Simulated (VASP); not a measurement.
A run of VASP 6.6.1 is set up as follows.

File POSCAR:

```
Cd2S
1.0
    4.6469264186      0.0000000000      0.0000000000
   -2.3234632093      4.0243563281      0.0000000000
    0.0000000000      0.0000000000      3.6993810598
Cd S
2 1
Direct
    0.3333333333      0.6666666667      0.5000000000
    0.6666666667      0.3333333333      0.5000000000
    0.0000000000      0.0000000000      0.0000000000
```

File INCAR.step1:

```
SYSTEM = Cd2S
PREC = Accurate ; ENCUT = 700
ISMEAR = 0 ; SIGMA = 0.1
LREAL = .FALSE. ; LASPH = .TRUE.
NELM = 120 ; NBANDS = 30
GGA = PE ; ALGO = Normal
EDIFF = 1E-5 ; LWAVE = .TRUE.
LCHARG = .FALSE. ; GGA_COMPAT = .FALSE.
```

File INCAR.step2:

```
SYSTEM = Cd2S
PREC = Accurate ; ENCUT = 700
EDIFF = 1E-6 ; ISMEAR = 0
SIGMA = 0.1 ; LREAL = .FALSE.
LASPH = .TRUE. ; NELM = 120
ALGO = Normal ; ISIF = 2
LWAVE = .FALSE. ; LCHARG = .TRUE.
METAGGA = R2SCAN ; LMIXTAU = .TRUE.
LELF = .TRUE. ; LVHAR = .TRUE.
NBANDS = 30 ; ISTART = 1
GGA_COMPAT = .FALSE.
```

KPOINTS

```
Automatic mesh
0
G
  12 12 10
  0 0 0
```

Potentials or basis: VASP PAW PBE potentials, release 64 (Cd_sv_GW, S).

Launch:

```sh
$ cat potpaw_PBE.64/Cd_sv_GW/POTCAR potpaw_PBE.64/S/POTCAR > POTCAR
$ cp INCAR.step1 INCAR
$ mpirun -np 1 vasp_std > vasp.out
$ cp INCAR.step2 INCAR
$ mpirun -np 1 vasp_std > vasp.out
```

(1) What does it give for the pressure?

(2) What does it give for the band gap on the k mesh?

Answers

(1) 0.0 GPa.

(2) zero (bands 23 and 24 overlap by 3.11 eV).

Caveat: the PAW data sets were made with another functional, which shifts forces and pressure a little.

Run time: the r2SCAN single point behind this (3 atoms in its input) took 8.7 min of wall time on one MPI rank of Intel Xeon 6975P-C (Granite Rapids). The host was shared with other jobs, which can slow a run.
